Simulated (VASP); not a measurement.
A run of VASP 6.6.1 is set up as follows.

File INCAR:

```
PREC = Accurate ; ENCUT = 520
EDIFF = 1E-7 ; ISMEAR = 0
SIGMA = 0.1 ; LREAL = F
LASPH = T ; NELM = 80
ALGO = Fast ; ISIF = 2
LWAVE = F ; LCHARG = F
GGA = PS ; NBANDS = 46
```

The input KPOINTS:

```
Automatic mesh
0
Gamma
  8 8 8
```

POSCAR

```
AlCu3
1.0
    4.1126405647      0.0000000000      0.0000000000
    0.0000000000      5.0368219529      0.0000000000
    0.0000000000      0.0000000000      4.4034505466
Al Cu
2 6
Direct
    0.0000000000      0.0000000000      0.6640232940
    0.5000000000      0.5000000000      0.3359767060
    0.0000000000      0.5000000000      0.6676438272
    0.5000000000      0.0000000000      0.3323561728
    0.0000000000      0.2509531574      0.1637892541
    0.0000000000      0.7490468426      0.1637892541
    0.5000000000      0.2490468426      0.8362107459
    0.5000000000      0.7509531574      0.8362107459
```

Potentials or basis: VASP PAW PBE potentials, release 64 (Al, Cu).

The run is started by

```sh
$ cat potpaw_PBE.64/Al/POTCAR potpaw_PBE.64/Cu/POTCAR > POTCAR
$ mpirun -np 1 vasp_std > vasp.out
```

(1) Estimate the pressure.

(2) Estimate the band gap on the k mesh.

## Answers

(1) 8.6 GPa.

(2) zero (bands 36 and 37 overlap by 4.18 eV).

Caveat: the cell stands under pressure; the PAW data sets were made with another functional, which shifts forces and pressure a little.

Run time: the PBEsol single point behind this (8 atoms in its input) needed 16 min of wall time on one MPI rank of Intel Xeon 8259CL. The host was shared, so the time is rough.
